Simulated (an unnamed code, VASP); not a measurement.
One calculation of WC, two programs

```
W C
1.0
     2.88460    0.00000    0.00000
    -1.44230    2.49813    0.00000
     0.00000    0.00000    2.81257
W C
1 1
Direct
  0.00000 0.00000 0.00000
  0.66667 0.33333 0.50000
```

Alike in both runs: functional LDA; k mesh 12 × 12 × 11; occupations fermi-dirac, width 0.1 eV; no spin polarisation.

The unnamed code relaxed the structure, and its values are those at the end. VASP's run is a single point on that final structure, the one shown.

|  | VASP | unnamed code |
| --- | --- | --- |
| version | VASP 6.6.1 | unnamed code |
| potentials or method | VASP PAW LDA potentials, release 64 (W_sv, C_h) | PAW plane waves |
| plane-wave cutoff (eV) | 1300 | 420 |
| valence electrons in the cell | 18 | 18 |

|  | VASP | unnamed code | unnamed code less VASP |
| --- | --- | --- | --- |
| gap on the k mesh at the Fermi level (eV) | none | none | - |
| pressure (GPa) | 2.4 | 0.0 | -2.46 |

The unnamed code warns that its potentials were made for another functional, while VASP's fit it. LDA's correlation is that of Perdew and Zunger in VASP and of Perdew and Wang (1992) in the unnamed code. A gap of «none» marks a metal or a gap that the smearing closes.

Spin-orbit coupling is off throughout.

Run times:

- unnamed code: 12 s of wall time on 2 threads of an Arm Neoverse V1, started by `dft run input.yaml --threads 2 --pin off --max-ram 5632MiB --backend cpu --events-out ev --progress --plain --runs-dir out`.

Each run was timed once on a shared host, so it is rough. The unnamed code's time covers its whole relaxation, of 6 steps. The unnamed code was a development build. These times show the scale of the cost.
